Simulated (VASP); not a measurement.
InSb3, 4 atoms in the cell. It takes space group Fm-3m (No. 225, cubic). Conventional cell: a = 7.928 Å, b = 7.928 Å, c = 7.928 Å, α = 90.00°, β = 90.00°, γ = 90.00°. In (site symmetry m-3m) has 14 Sb at 3.43 to 3.96 Å within 4.5 Å. Within 4.5 Å of Sb (site symmetry -43m) lie 4 In at 3.43 Å and 10 Sb at 3.43 to 3.96 Å. Within 4.5 Å of Sb (site symmetry m-3m) lie 8 Sb at 3.43 Å and 6 In at 3.96 Å. 

- Program: VASP 6.6.1
- Task: single point
- Functional: PBE
- Potentials or basis: VASP PAW PBE potentials, release 64 (In_d, Sb)
- Cutoff: 500 eV
- k mesh: 4 × 4 × 4
- Occupations: gaussian, width 0.1 eV
- Spin: no spin polarisation
- Dipole correction: no
- Further INCAR settings: ALGO = Normal; EDIFF = 1e-06; NBANDS = 22

Potentials or basis: VASP PAW PBE potentials, release 64 (In_d, Sb).

Run with:

```bash
$ cat potpaw_PBE.64/In_d/POTCAR potpaw_PBE.64/Sb/POTCAR > POTCAR
$ mpirun -np 1 vasp_std > vasp.out
```

Hardware: 1 thread of Intel(R) Xeon(R) Processor (Emerald Rapids), with other jobs on the host.

Question: How long does it take, and how much memory?

Answer: Wall time 22 s on 1 thread of Intel(R) Xeon(R) Processor (Emerald Rapids), on a shared host, peak memory 0.25 GiB. Counts: scf iterations 11, k points 8.
